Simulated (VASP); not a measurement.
Runs of VASP 6.6.1 on LiBr. The structure is that of space group Fm-3m (No. 225), or close to it. The cells are those of the table. 

```csv
task,level,potentials or basis,spin,cell,k mesh,smearing,gap on the mesh (eV),pressure (GPa),moment (μB)
single point,PBE,"VASP PAW PBE potentials, release 64 (Br, Li_sv)",off,"a = 3.890 Å, angles 60.0°, 2 atoms",8 × 8 × 8,fermi-dirac 0.05 eV,4.94,(b),-
single point,PBE,"VASP PAW PBE potentials, release 64 (Br, Li_sv)",off,"a = 3.837 Å, angles 60.0°, 2 atoms",8 × 8 × 8,fermi-dirac 0.05 eV,5.13,1.3,-
relaxation of cell and atoms,PBEsol+D3(BJ),"VASP PAW PBE potentials, release 64 (Br, Li_sv)","non-collinear, zero start, SOC","relaxed from a = 3.890 Å, angles 60.0°, 2 atoms",5 × 5 × 5,gaussian 0.01 eV,-,0.0,0.00
single point,PBEsol+D3(BJ),"VASP PAW PBE potentials, release 64 (Br, Li_sv)","non-collinear, zero start, SOC","a = 3.752 Å, angles 60.0°, 2 atoms",5 × 5 × 5,gaussian 0.01 eV,-,0.0,0.00
single point,LDA,"VASP PAW LDA potentials, release 64 (Br, Li_sv)",off,"a = 3.890 Å, angles 60.0°, 2 atoms",8 × 8 × 8,fermi-dirac 0.05 eV,4.66,(c),-
single point,PBE,"VASP PAW PBE potentials, release 64 (Br, Li_sv)",off,"a = 3.966 Å, angles 60.0°, 2 atoms",8 × 8 × 8,fermi-dirac 0.05 eV,4.70,(a),-
single point,PBE,"VASP PAW PBE potentials, release 64 (Br, Li_sv)",off,"a = 3.941 Å, angles 60.0°, 2 atoms",8 × 8 × 8,fermi-dirac 0.05 eV,4.78,-0.9,-
```

Task: Fill in the values left out.

Result: (a) -1.3; (b) 0.1; (c) -2.8.

Caveats: some runs use coarse meshes; the PAW data sets were made with another functional, which shifts forces and pressure a little (at least some runs).

A k mesh can miss the band edges, and rows without SOC leave out spin-orbit coupling on Br.

Wall time of the runs with 2 atoms in the input: PBE single point (4 runs), 30 to 36 s each; LDA single point, 42 s; PBEsol+D3(BJ) single point with spin-orbit coupling, 75 s; PBEsol+D3(BJ) cell relaxation with spin-orbit coupling, 3.4 min. They ran on one MPI rank of various AMD EPYC and Intel Xeon processors. Launch command of the longest: `mpirun -np 1 vasp_ncl > vasp.out`. Each time covers all that its run computed. The hosts were shared, so the times are rough.
